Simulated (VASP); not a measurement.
Input of a VASP 6.6.1 run:

File INCAR:

```
PREC = Accurate
ENCUT = 500
EDIFF = 1E-6
ISMEAR = 0
SIGMA = 0.02
LREAL = F
LASPH = T
NELM = 120
ALGO = Normal
ISIF = 2
LWAVE = F
LCHARG = F
GGA = PS
NBANDS = 17
GGA_COMPAT = F
```

KPOINTS

```
regular mesh
0
Gamma
  11 11 11
```

Contents of POSCAR:

```
SnTe
1.0
    0.0000000000      3.2126470615      3.2126470615
    3.2126470615      0.0000000000      3.2126470615
    3.2126470615      3.2126470615      0.0000000000
Te Sn
1 1
Direct
    0.5000000000      0.5000000000      0.5000000000
    0.0000000000      0.0000000000      0.0000000000
```

Potentials or basis: VASP PAW PBE potentials, release 64 (Te, Sn_d).

Command:

```bash
$ cat potpaw_PBE.64/Te/POTCAR potpaw_PBE.64/Sn_d/POTCAR > POTCAR
$ mpirun -np 1 vasp_std > vasp.out
```

What does it give for the pressure?

-2.7 GPa.

Caveat: the PAW data sets were made with another functional, which shifts forces and pressure a little.

The PBEsol single point behind this (2 atoms in its input) took 52 s of wall time on one MPI rank of Intel Xeon 8481C. The host was shared, so the time is rough.
